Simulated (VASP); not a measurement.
# Se (P3_121) in VASP: a series of runs

The runs below take Se through single point, relaxation of shape and atoms at fixed volume, with PBE.

All numbers are computed with VASP 6.6.1; they aren't measurements. Logs are shortened: lines on timing, memory, paths and dates and some standing lists are left out, and cuts for length are marked.

## Step 1: The cell of the first run

It takes space group P3_121 (No. 152, trigonal). Conventional cell: a = 4.665 Å, b = 4.665 Å, c = 5.031 Å, α = 90.00°, β = 90.00°, γ = 120.00°. Se (site symmetry 2) has 2 Se at 2.39 Å within 3.2 Å.

## Step 2: Single point, PBE (31.61 Å³/atom)

INCAR

```
SYSTEM = Se
PREC = Accurate ; ENCUT = 520
EDIFF = 1E-6 ; ISMEAR = 0
SIGMA = 0.02 ; LREAL = .False.
LASPH = .True. ; NELM = 100
ALGO = Normal ; ISIF = 2
LWAVE = .False. ; LCHARG = .True.
GGA = PE ; LELF = .True.
LVHAR = .True. ; NBANDS = 16
```

KPOINTS

```
regular mesh
0
Gamma
  6 6 6
  0 0 0
```

POSCAR

```
Se
1.0
    4.6653416690      0.0000000000      0.0000000000
   -2.3326708345      4.0403044027      0.0000000000
    0.0000000000      0.0000000000      5.0310498348
Se
3
Direct
    0.2111218918      0.0000000000      0.3333333333
    0.0000000000      0.2111218918      0.6666666667
    0.7888781082      0.7888781082      0.0000000000
```

Potentials or basis: VASP PAW PBE potentials, release 64 (Se).

Run with:

```bash
cat potpaw_PBE.64/Se/POTCAR > POTCAR
mpirun -np 1 vasp_std > vasp.out
```

OUTCAR:

```text
SYSTEM = Se
   PREC = Accurate
   ENCUT = 520
   EDIFF = 1E-6
   ISMEAR = 0
   LREAL = .False.
   LASPH = .True.
   NELM = 100
   ISIF = 2
   GGA = PE

 ion  position               nearest neighbor table
   1  0.211  0.000  0.333-   3 2.39   2 2.39
   2  0.000  0.211  0.667-   3 2.39   1 2.39
   3  0.789  0.789  0.000-   1 2.39   2 2.39

  LATTYP: Found a hexagonal cell.
 ALAT       =     4.6653416690
 C/A-ratio  =     1.0783882922

  Lattice vectors:

 A1 = (   4.6653416690,   0.0000000000,   0.0000000000)
 A2 = (  -2.3326708345,   4.0403044027,   0.0000000000)
 A3 = (   0.0000000000,   0.0000000000,   5.0310498348)

Analysis of symmetry for initial positions (statically):
=====================================================================
 Subroutine PRICEL returns:
 Original cell was already a primitive cell.

 Routine SETGRP: Setting up the symmetry group for a
 hexagonal supercell.

 Subroutine GETGRP returns: Found  6 space group operations
 (whereof  2 operations were pure point group operations)
 out of a pool of 24 trial point group operations.

The static configuration has the point symmetry C_2 .
 The point group associated with its full space group is D_3 .

Analysis of symmetry for dynamics (positions and initial velocities):
=====================================================================
 Subroutine PRICEL returns:
 Original cell was already a primitive cell.

 Routine SETGRP: Setting up the symmetry group for a
 hexagonal supercell.

 Subroutine GETGRP returns: Found  6 space group operations
 (whereof  2 operations were pure point group operations)
 out of a pool of 24 trial point group operations.

The dynamic configuration has the point symmetry C_2 .
 The point group associated with its full space group is D_3 .

 Subroutine INISYM returns: Found  6 space group operations
 (whereof  2 operations are pure point group operations),
 and found     1 'primitive' translations

----------------------------------------------------------------------------------------

                                     Primitive cell

  volume of cell :      94.8323

  direct lattice vectors                    reciprocal lattice vectors
     4.665341669  0.000000000  0.000000000     0.214346573  0.123753052  0.000000000
    -2.332670835  4.040304403  0.000000000     0.000000000  0.247506104  0.000000000
     0.000000000  0.000000000  5.031049835     0.000000000  0.000000000  0.198765672

  length of vectors
     4.665341669  4.665341669  5.031049835     0.247506104  0.247506104  0.198765672

[... 85 lines left out ...]
   NSW    =      0    number of steps for IOM
   IBRION =     -1    ionic relax: 0-MD 1-quasi-New 2-CG
   NFREE  =      0    steps in history (QN), initial steepest desc. (CG)
   ISIF   =      2    stress and relaxation
   ISYM   =      2    0-nonsym 1-usesym 2-fastsym
   POTIM  = 0.5000    time-step for ionic-motion
   TEBEG  =    0.0;   TEEND  =   0.0 temperature during run
   PSTRESS=    0.0 pullay stress
   NELECT =      18.0000    total number of electrons
   NUPDOWN=      -1.0000    fix difference up-down
   EMIN   =  10.00;   EMAX   =-10.00  energy-range for DOS
   EFERMI =   0.00;   METHOD = LEGACY
   ISMEAR =     0;   SIGMA  =   0.02  broadening in eV -4-tet -1-fermi 0-gaus
   EFERMI_NEDOS =   21; number of points for ismear=-14 and -15
   IALGO  =     38    algorithm
   IMIX   =      4    mixing-type and parameters
     AMIX     =   0.40;   BMIX     =  1.00
     AMIX_MAG =   1.60;   BMIX_MAG =  1.00
  volume/ion in A,a.u.               =      31.61       213.32
  Fermi-wavevector in a.u.,A,eV,Ry     =   0.940835  1.777921 12.043484  0.885171
  Thomas-Fermi vector in A             =   2.068287
   LORBIT       =      0    0 simple, 1 ext, 2 COOP (PROOUT), +10 PAW based schemes
   GGA     = PE    functional components
   LHFCALC =     F    Hartree Fock is set to
   AEXX    =    0.0000 exact exchange contribution
   IVDW    =     0    specifies the selected vdW correction
   LEPSILON=     F    determine dielectric tensor
   LRPA    =     F    only Hartree local field effects (RPA)
 non-spin polarized calculation
 Gauss-broadening in eV      SIGMA  =   0.02
  energy-cutoff  :      520.00
  volume of cell :       94.83
 maximum number of plane-waves:      2568
 NGX is ok and might be reduce to    36

 number of electron      17.9999998 magnetization

 Free energy of the ion-electron system (eV)
  ---------------------------------------------------
  ext. energy  EPLUGINS =         0.00000000
  ---------------------------------------------------
  free energy    TOTEN  =       -10.50708637 eV

  energy without entropy =      -10.50708637  energy(sigma->0) =      -10.50708637

 E-fermi :   1.4352     XC(G=0):  -8.1255

 val. band max:        1.3399865265   @ k =   0.5000   0.0000   0.5000
 cond. band min:       2.4867223813   @ k =   0.3333   0.3333   0.5000
 fundamental gap:      1.1467358548
 Fermi energy:         1.4352224269

 k-point     1 :       0.0000    0.0000    0.0000
  band No.  band energies     occupation
      1     -13.9175      2.00000
      2     -10.1415      2.00000
      3     -10.1415      2.00000
      4      -2.4187      2.00000
      5      -2.4187      2.00000
      6      -1.9553      2.00000
[... 433 lines left out ...]
      3      -8.8161      2.00000
      4      -3.4818      2.00000
      5      -2.7980      2.00000
      6      -1.9588      2.00000
[... 8 lines left out ...]
     15       8.8435      0.00000
     16       9.5179      0.00000

 [... further k-points ...]

------------------------ aborting loop because EDIFF is reached ----------------------------------------

  FORCE on cell =-STRESS in cart. coord.  units (eV):
  Direction    XX          YY          ZZ          XY          YZ          ZX
  --------------------------------------------------------------------------------------
  -------------------------------------------------------------------------------------
  Total       -0.0549688     -0.0549688     -0.0717680      0.0000000      0.0000000      0.0000000
  in kB       -0.9286894     -0.9286894     -1.2125092      0.0000000      0.0000000      0.0000000
  external PRESSURE =      -1.0232960 kB  Pullay stress =       0.0000000 kB

 VOLUME and BASIS-vectors are now :
 -----------------------------------------------------------------------------
  energy-cutoff  :      520.00
  volume of cell :       94.83
      direct lattice vectors                 reciprocal lattice vectors
     4.665341669  0.000000000  0.000000000     0.214346573  0.123753052  0.000000000
    -2.332670835  4.040304403  0.000000000     0.000000000  0.247506104  0.000000000
     0.000000000  0.000000000  5.031049835     0.000000000  0.000000000  0.198765672

 POSITION                                       TOTAL-FORCE (eV/Angst)
 -----------------------------------------------------------------------------------
      0.98496      0.00000      1.67702         0.036311     -0.000000      0.000000
     -0.49248      0.85300      3.35403        -0.018156      0.031446     -0.000000
      1.84019      3.18731      0.00000        -0.018156     -0.031446     -0.000000
 -----------------------------------------------------------------------------------
    total drift:                                0.000000      0.000000     -0.000000

  FREE ENERGIE OF THE ION-ELECTRON SYSTEM (eV)
  ---------------------------------------------------
  free  energy   TOTEN  =       -10.5070863739 eV

  energy  without entropy=      -10.5070863739  energy(sigma->0) =      -10.50708637
```

stdout:

```text
POSCAR found type information on POSCAR Se
 POSCAR found :  1 types and       3 ions
 scaLAPACK will be used
 LDA part: xc-table for (Slater+PW92), standard interpolation
 POSCAR, INCAR and KPOINTS ok, starting setup
 FFT: planning ... GRIDC
 FFT: planning ... GRID_SOFT
 FFT: planning ... GRID
 WAVECAR not read
 entering main loop
```

Wall time 39 s (1 thread of Intel Xeon Platinum 8488C (Sapphire Rapids), shared host); peak memory 0.22 GiB.

Results:

```yaml
Free_energy: -10.5071 eV
Pressure: -0.1 GPa
Largest_force: 0.036 eV/Å
Band_gap_on_the_k_mesh: 1.15 eV (least direct gap 1.39 eV)
```

Forces on the atoms (eV/Å):
```
Se   0.036  0.000  0.000
Se  -0.018  0.031  0.000
Se  -0.018 -0.031  0.000
```

Levels at points of the mesh, in eV from the valence-band top:
```
           k point  band 5  band 6  band 7  band 8  band 9  band 10  band 11  band 12  band 13  band 14
(0.00, 0.00, 0.00)   -3.76   -3.30   -1.84   -1.84   -0.28     2.09     2.09     2.45     5.67     6.75
(0.50, 0.00, 0.00)   -4.27   -2.91   -2.42   -1.73   -0.77     2.14     2.58     3.77     5.96     7.30
(0.00, 0.00, 0.50)   -3.25   -3.25   -1.22   -1.22   -0.83     1.45     1.54     1.54     6.67     7.65
(0.50, 0.00, 0.50)   -4.04   -3.87   -1.35   -0.95    0.00     1.58     2.62     3.03     6.39     7.84
```

A k mesh can miss the band edges.

## Step 3: Relaxation of shape and atoms at fixed volume, PBE (28.03 Å³/atom)

This run uses another cell than the first one, of 28.03 Å³/atom.

INCAR

```
PREC = Accurate
ENCUT = 600
EDIFF = 1E-6
ISMEAR = 0
SIGMA = 0.02
LREAL = F
LASPH = T
NELM = 60
ALGO = Normal
ISIF = 4
LWAVE = F
LCHARG = F
GGA = PE
IBRION = 2
NSW = 50
EDIFFG = -0.01
```

KPOINTS

```
regular mesh
0
Gamma
  6 6 6
```

POSCAR

```
Se
1.0
    4.4100975563      0.0000000000      0.0000000000
   -2.2050487782      3.8192565169      0.0000000000
    0.0000000000      0.0000000000      4.9928799554
Se
3
Direct
    0.2226875901      0.0000000000      0.3333333333
    0.0000000000      0.2226875901      0.6666666667
    0.7773124099      0.7773124099      0.0000000000
```

Potentials or basis: VASP PAW PBE potentials, release 64 (Se).

Run with:

```bash
cat potpaw_PBE.64/Se/POTCAR > POTCAR
mpirun -np 1 vasp_std > vasp.out
```

OUTCAR:

```text
PREC = Accurate
   ENCUT = 600
   EDIFF = 1E-6
   ISMEAR = 0
   LREAL = F
   LASPH = T
   NELM = 60
   ISIF = 4
   GGA = PE
   IBRION = 2
   NSW = 50
   EDIFFG = -0.01

 ion  position               nearest neighbor table
   1  0.223  0.000  0.333-   3 2.38   2 2.38
   2  0.000  0.223  0.667-   3 2.38   1 2.38
   3  0.777  0.777  0.000-   1 2.38   2 2.38

  LATTYP: Found a hexagonal cell.
 ALAT       =     4.4100975563
 C/A-ratio  =     1.1321472806

  Lattice vectors:

 A1 = (   4.4100975563,   0.0000000000,   0.0000000000)
 A2 = (  -2.2050487782,   3.8192565169,   0.0000000000)
 A3 = (   0.0000000000,   0.0000000000,   4.9928799554)

Analysis of symmetry for initial positions (statically):
=====================================================================
 Subroutine PRICEL returns:
 Original cell was already a primitive cell.

 Routine SETGRP: Setting up the symmetry group for a
 hexagonal supercell.

 Subroutine GETGRP returns: Found  6 space group operations
 (whereof  2 operations were pure point group operations)
 out of a pool of 24 trial point group operations.

The static configuration has the point symmetry C_2 .
 The point group associated with its full space group is D_3 .

Analysis of symmetry for dynamics (positions and initial velocities):
[... 350 lines left out ...]

 Free energy of the ion-electron system (eV)
  ---------------------------------------------------
  ext. energy  EPLUGINS =         0.00000000
  ---------------------------------------------------
  free energy    TOTEN  =       -10.50458188 eV

  energy without entropy =      -10.50458188  energy(sigma->0) =      -10.50458188

 E-fermi :   2.5060     XC(G=0):  -8.7378

 val. band max:        2.3643824375   @ k =   0.5000  -0.0000   0.5000
 cond. band min:       3.2443447106   @ k =   0.3333   0.3333   0.5000
 fundamental gap:      0.8799622732
 Fermi energy:         2.5060291829

 k-point     1 :       0.0000    0.0000    0.0000
  band No.  band energies     occupation
      1     -13.1416      2.00000
      2      -9.2755      2.00000
      3      -9.2755      2.00000
      4      -1.2941      2.00000
      5      -1.2941      2.00000
      6      -1.1608      2.00000
      7       0.5113      2.00000
      8       0.5113      2.00000
      9       2.0114      2.00000
     10       4.1317      0.00000
     11       4.1317      0.00000
     12       4.5282      0.00000
     13       8.5251      0.00000
[... 354 lines left out ...]
  band No.  band energies     occupation
      1     -12.3961      2.00000
      2     -11.1084      2.00000
      3      -8.0228      2.00000
      4      -2.6234      2.00000
      5      -1.9826      2.00000
      6      -1.0901      2.00000
      7       0.3956      2.00000
      8       1.1642      2.00000
      9       1.7761      2.00000
     10       3.8891      0.00000
     11       4.5755      0.00000
     12       5.0531      0.00000
     13       8.6394      0.00000

 [... further k-points ...]

------------------------ aborting loop because EDIFF is reached ----------------------------------------

  FORCE on cell =-STRESS in cart. coord.  units (eV):
  Direction    XX          YY          ZZ          XY          YZ          ZX
  --------------------------------------------------------------------------------------
  -------------------------------------------------------------------------------------
  Total        0.2058516      0.2058516      0.2378924     -0.0000000      0.0000000     -0.0000000
  in kB        3.9218114      3.9218114      4.5322407     -0.0000000      0.0000000     -0.0000000
  external PRESSURE =       4.1252878 kB  Pullay stress =       0.0000000 kB
[... 18 lines left out ...]
  FREE ENERGIE OF THE ION-ELECTRON SYSTEM (eV)
  ---------------------------------------------------
  free  energy   TOTEN  =       -10.5045818815 eV

  energy  without entropy=      -10.5045818815  energy(sigma->0) =      -10.50458188

 reached required accuracy - stopping structural energy minimisation
```

OSZICAR:

```text
N       E                     dE             d eps       ncg     rms          rms(c)
DAV:   1     0.957560714633E+02    0.95756E+02   -0.78575E+03   884   0.128E+03
DAV:   2    -0.354932373196E+01   -0.99305E+02   -0.95480E+02  1230   0.185E+02
DAV:   3    -0.105013120108E+02   -0.69520E+01   -0.69059E+01  1059   0.568E+01
[... 39 lines left out ...]
DAV:   1    -0.105049443040E+02   -0.63482E-03   -0.36379E-02   884   0.116E+00    0.112E-01
DAV:   2    -0.105046599404E+02    0.28436E-03   -0.99246E-04  1029   0.215E-01    0.574E-02
DAV:   3    -0.105045782309E+02    0.81710E-04   -0.28008E-04  1039   0.107E-01    0.186E-02
DAV:   4    -0.105045812960E+02   -0.30651E-05   -0.29056E-05   984   0.371E-02    0.819E-03
DAV:   5    -0.105045818815E+02   -0.58550E-06   -0.11521E-06   662   0.843E-03
   6 F= -.10504582E+02 E0= -.10504582E+02  d E =-.677332E-03
```

CONTCAR:

```text
Se
   1.00000000000000
     4.3788526118623077   -0.0000000000015772    0.0000000000000000
    -2.1894263059821650    3.7921976012767971    0.0000000000000000
    -0.0000000000000000    0.0000000000000000    5.0643867364403468
  Se
     3
Direct
     0.2273833825778417    0.0000000000000003    0.3333333332999970
     0.0000000000000002    0.2273833825778417    0.6666666667000030
     0.7726166174221579    0.7726166174221580    0.0000000000000000

  0.00000000E+00  0.00000000E+00  0.00000000E+00
  0.00000000E+00  0.00000000E+00  0.00000000E+00
  0.00000000E+00  0.00000000E+00  0.00000000E+00
```

Wall time 94 s (1 thread of Intel Xeon Platinum 8488C (Sapphire Rapids), shared host); peak memory 0.23 GiB.

What came out:

```yaml
Free_energy: -10.5046 eV
Energy_gained_by_relaxing: 4.8 meV/atom
Ionic_steps: 6
Pressure_after_relaxing: 0.4 GPa
Band_gap_on_the_k_mesh: 0.88 eV (least direct gap 1.05 eV)
```

Forces in eV/Å, atoms in the order of the input:
```
Se  -0.002  0.000  0.000
Se   0.001 -0.002  0.000
Se   0.001  0.002  0.000
```

The path:
| step | energy change (eV) | largest force (eV/Å) | pressure (GPa) | volume (Å³) |
| --- | --- | --- | --- | --- |
| 1 | 0.0000 | 0.3406 | 2.00 | 84.10 |
| 2 | -0.0127 | 0.0716 | 0.88 | 84.10 |
| 3 | -0.0138 | 0.0291 | 0.43 | 84.10 |
| 4 | -0.0138 | 0.0229 | 0.47 | 84.10 |
| 5 | -0.0142 | 0.0141 | 0.44 | 84.10 |
| 6 | -0.0144 | 0.0021 | 0.41 | 84.10 |

Final structure:
```
Se
1.0
     4.37885    0.00000    0.00000
    -2.18943    3.79220    0.00000
     0.00000    0.00000    5.06439
Se
3
Direct
  0.22738 0.00000 0.33333
  0.00000 0.22738 0.66667
  0.77262 0.77262 0.00000
```

## Step 4: Relaxation of shape and atoms at fixed volume, PBE (28.93 Å³/atom)

This run uses another cell than the first one, of 28.93 Å³/atom.

INCAR

```
ALGO = Normal ; EDIFF = 1E-6
EDIFFG = -0.01 ; ENCUT = 600
GGA = PE ; IBRION = 2
ISIF = 4 ; ISMEAR = 0
LASPH = T ; LCHARG = F
LREAL = F ; LWAVE = F
NELM = 80 ; NSW = 50
PREC = Accurate ; SIGMA = 0.02
```

KPOINTS

```
k-points
0
Gamma
  6 6 6
```

POSCAR

```
Se
1.0
    4.4799981464      0.0000000000      0.0000000000
   -2.2399990732      3.8797922037      0.0000000000
    0.0000000000      0.0000000000      4.9927029735
Se
3
Direct
    0.2185979076      0.0000000000      0.3333333333
    0.0000000000      0.2185979076      0.6666666667
    0.7814020924      0.7814020924      0.0000000000
```

Run with:

```bash
cat potpaw_PBE.64/Se/POTCAR > POTCAR
mpirun -np 1 vasp_std > vasp.out
```

It took 92 s on 1 thread of Intel Xeon Platinum 8488C (Sapphire Rapids), shared host; peak memory 0.23 GiB.

Results (log left out):

```yaml
Free_energy: -10.5093 eV
Energy_gained_by_relaxing: 4.3 meV/atom
Ionic_steps: 6
Pressure_after_relaxing: 0.2 GPa
Largest_force_after_relaxing: 0.004 eV/Å
Band_gap_on_the_k_mesh: 0.95 eV (least direct gap 1.14 eV)
```

Forces in eV/Å, atoms in the order of the input:
```
Se   0.004  0.000  0.000
Se  -0.002  0.004  0.000
Se  -0.002 -0.004  0.000
```

The path:
```tsv
step	energy change (eV)	largest force (eV/Å)	pressure (GPa)	volume (Å³)
1	0.0000	0.3406	1.65	86.78
2	-0.0118	0.0616	0.56	86.78
3	-0.0125	0.0226	0.21	86.78
4	-0.0125	0.0157	0.24	86.78
5	-0.0128	0.0089	0.22	86.78
6	-0.0130	0.0043	0.18	86.78
```

Final structure:
```xyz
3
Lattice="4.4512 0.0000 0.0000 -2.2256 3.8549 0.0000 0.0000 0.0000 5.0575" Properties=species:S:1:pos:R:3 pbc="T T T"
Se    0.9923    0.0000    1.6858
Se   -0.4962    0.8594    3.3717
Se    1.7294    2.9955    5.0575
```

Levels at points of the mesh, in eV from the valence-band top:
| k point | band 6 | band 7 | band 8 | band 9 | band 10 | band 11 | band 12 | band 13 |
| --- | --- | --- | --- | --- | --- | --- | --- | --- |
| (0.00, 0.00, 0.00) | -3.47 | -1.85 | -1.85 | -0.33 | 1.85 | 1.85 | 2.23 | 6.01 |
| (0.50, 0.00, 0.00) | -3.17 | -2.69 | -1.67 | -0.90 | 1.93 | 2.34 | 3.89 | 5.50 |
| (0.00, 0.00, 0.50) | -3.20 | -1.36 | -1.36 | -1.01 | 1.29 | 1.31 | 1.31 | 6.42 |
| (0.50, 0.00, 0.50) | -3.99 | -1.69 | -1.22 | 0.00 | 1.52 | 2.67 | 2.88 | 6.31 |

(Continued in part 2 of 2.)
